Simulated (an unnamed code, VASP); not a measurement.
Zr3W in VASP and in the unnamed code

```
CELL_PARAMETERS angstrom
2.86610 -2.98371 0.00000
2.86610 2.98371 0.00000
0.00000 0.00000 5.10548
ATOMIC_POSITIONS crystal
Zr 0.74018 0.25982 0.00000
Zr 0.25982 0.74018 0.00000
Zr 0.00000 0.00000 0.50000
W 0.50000 0.50000 0.50000
```

Alike in both runs: functional PBE; k mesh 5 × 5 × 4; occupations gaussian, width 0.2 eV; no spin polarisation.

The unnamed code relaxed the structure, and its values are those at the end. VASP's run is a single point on that final structure, the one shown.

|  | VASP | unnamed code |
| --- | --- | --- |
| version | VASP 6.6.1 | unnamed code |
| potentials or method | VASP PAW PBE potentials, release 64 (Zr_sv, W_sv) | scalar-relativistic, plane waves, PAW |
| plane-wave cutoff (eV) | 500 | 420 |
| valence electrons in the cell | 50 | 50 |

```csv
,VASP,unnamed code,unnamed code less VASP
gap on the k mesh at the Fermi level (eV),none,none,-
pressure (GPa),0.0,0.0,-0.08
```

A gap of «none» marks a metal or a gap that the smearing closes.

Spin-orbit coupling is off throughout.

Time and hardware:

|  | VASP | unnamed code |
| --- | --- | --- |
| wall time | not given | 84 s |
| run on | 1 core | 1 thread |
| processor | Intel Xeon 8259CL | Intel Xeon at 2.5 GHz (Skylake/Cascade Lake) |
| launch command | `mpirun -np 1 vasp_std > vasp.out` | `dft run input.yaml --threads 1 --pin off --max-ram 2560MiB --backend cpu --events-out ev --progress --plain --runs-dir out` |

Each time is that of a single run on a host shared with other jobs, which can slow it. The unnamed code's time covers its whole relaxation, of 9 steps. The unnamed code was a development build. These times show the scale of the cost.
